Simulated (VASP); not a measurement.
Input of a VASP 6.6.1 run:

Contents of INCAR:

```
SYSTEM = FePt
PREC = Accurate
ENCUT = 600
EDIFF = 1E-6
ISMEAR = 0
SIGMA = 0.1
LREAL = .FALSE.
LASPH = .TRUE.
NELM = 200
ALGO = Normal
ISIF = 2
LWAVE = .FALSE.
LCHARG = .FALSE.
ISPIN = 2
MAGMOM = 4 -1
LORBIT = 11
LMAXMIX = 4
GGA = PE
NBANDS = 20
GGA_COMPAT = .FALSE.
```

Contents of KPOINTS:

```
Automatic mesh
0
G
  6 6 6
  0 0 0
```

File POSCAR:

```
FePt
1.0
    2.7280039800      0.0000000000      0.0000000000
    0.0000000000      2.7280039800      0.0000000000
    0.0000000000      0.0000000000      3.7373561900
Fe Pt
1 1
Direct
    0.0000000000      0.0000000000      0.0000000000
    0.5000000000      0.5000000000      0.5000000000
```

Potentials or basis: VASP PAW PBE potentials, release 64 (Fe, Pt).

Launch:

```sh
$ cat potpaw_PBE.64/Fe/POTCAR potpaw_PBE.64/Pt/POTCAR > POTCAR
$ mpirun -np 1 vasp_std > vasp.out
```

**Question.** Estimate the site moments.

**Answer.** Fe +2.95; Pt +0.35 μB.

**Question.** What does it give for the pressure?

**Answer.** 1.3 GPa.

**Question.** What does it give for the net moment?

**Answer.** 3.33 μB per cell.

Stress tensor (GPa, compression positive):
```
0.39 0.00 0.00
0.00 0.39 0.00
0.00 0.00 3.11
```

Caveat: the k points lie up to 0.38 Å⁻¹ apart.

Time and hardware: the PBE single point behind this (2 atoms in its input) took 46 s of wall time on one MPI rank of Intel Xeon 8481C. The host was shared with other jobs, which can slow a run.
